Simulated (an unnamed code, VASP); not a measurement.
# One calculation of KBr, two programs

```
K Br
1.0
     0.00000    3.58059    3.29250
     3.58059    0.00000    3.29250
     3.58059    3.58059    0.00000
K Br
1 1
Direct
  0.00000 0.00000 0.00000
  0.50000 0.50000 0.50000
```

Change from the starting cell: strain +0.0875 x Voigt [1, 1, 0, 0, 0, 0], atoms carried along.

Alike in both runs: task single point; functional PBE; k mesh 6 × 6 × 6; occupations gaussian, width 0.05 eV; no spin polarisation.

|  | VASP | unnamed code |
| --- | --- | --- |
| version | VASP 6.6.1 | unnamed code |
| potentials or method | VASP PAW PBE potentials, release 64 (K_sv, Br) | scalar-relativistic, plane waves, PAW |
| plane-wave cutoff (eV) | 520 | 420 |
| valence electrons in the cell | 16 | 16 |

```csv
,VASP,unnamed code,unnamed code less VASP
gap on the k mesh at the Fermi level (eV),4.04,4.04,+0.001
least direct gap on the mesh (eV),4.04,4.04,+0.001
pressure (GPa),-0.9,-1.0,-0.01
"traceless stress, the component that is largest in VASP (GPa)",0.89,0.88,-0.016
```

Time and hardware:

- unnamed code: 2.3 s of wall time on 1 thread (processor not recorded), started by `dft run input.yaml --threads 1 --pin off --max-ram 1228MiB --backend cpu --events-out ev --progress --plain --runs-dir out`.

Each run was timed once on a shared host, so it is rough. A run may also have computed things that aren't shown. The unnamed code was a development build.
